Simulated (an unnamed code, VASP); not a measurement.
One calculation of Zr, two programs

```
Zr
1.0
     0.00000    2.25500    2.35648
     2.25500    0.00000    2.35648
     2.25500    2.25500    0.00000
Zr
1
Direct
  0.00000 0.00000 0.00000
```

Change from the starting cell: strain +0.0450 x Voigt [0, 0, 1, 0, 0, 0], atoms carried along.

Alike in both runs: task single point; functional r2SCAN; k mesh 18 × 18 × 18; occupations gaussian, width 0.15 eV; no spin polarisation.

```csv
,VASP,unnamed code
version,VASP 6.6.1,unnamed code
potentials or method,"VASP PAW PBE potentials, release 64 (Zr_sv)","scalar-relativistic, plane waves, PAW"
plane-wave cutoff (eV),520,500
valence electrons in the cell,12,12
```

|  | VASP | unnamed code | unnamed code less VASP |
| --- | --- | --- | --- |
| gap on the k mesh at the Fermi level (eV) | none | none | - |
| pressure (GPa) | -2.3 | -2.3 | -0.01 |
| traceless stress, the component that is largest in VASP (GPa) | -1.04 | -1.04 | +0.005 |

VASP's potentials were made for PBE, not for r2SCAN. A gap of «none» marks a metal or a gap that the smearing closes.
